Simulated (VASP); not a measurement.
Au: single point with PBE

Crystal: Au.

```
Au
1.0
     0.00000    2.03500    2.03500
     2.03500    0.00000    2.03500
     2.03500    2.03500    0.00000
Au
1
Direct
  0.00000 0.00000 0.00000
```

| Quantity | Value |
| --- | --- |
| Program | VASP 6.6.1 |
| Task | single point |
| Functional | PBE |
| Potentials or basis | VASP PAW PBE potentials, release 64 (Au) |
| Cutoff | 500 eV |
| k mesh | 28 × 28 × 28 |
| Occupations | gaussian, width 0.1 eV |
| Spin | no spin polarisation |

```
Pressure               : 10.5 GPa
Band gap on the k mesh : zero (an odd number of electrons rules out a gap without spin polarisation)
```

Levels at points of the mesh, in eV from the Fermi level:
| k point | band 2 | band 3 | band 4 | band 5 | band 6 | band 7 | band 8 | band 9 | band 10 | band 11 |
| --- | --- | --- | --- | --- | --- | --- | --- | --- | --- | --- |
| (0.00, 0.00, 0.00) | -4.79 | -4.79 | -4.79 | -3.25 | -3.25 | 14.47 | 18.53 | 18.53 | 18.53 | 23.47 |
| (0.50, 0.00, 0.00) | -4.83 | -4.83 | -2.02 | -2.02 | -1.05 | 3.09 | 13.92 | 17.18 | 17.18 | 25.06 |
| (0.50, 0.50, 0.00) | -6.89 | -2.07 | -1.69 | -1.69 | 0.95 | 5.83 | 10.00 | 10.00 | 17.29 | 19.93 |

Wall time 89 s on 1 thread of Intel Xeon 8481C, on a shared host, peak memory 0.24 GiB.

Caveat: the cell stands under pressure; spin-orbit coupling is left out, which moves the levels of the heavy elements.
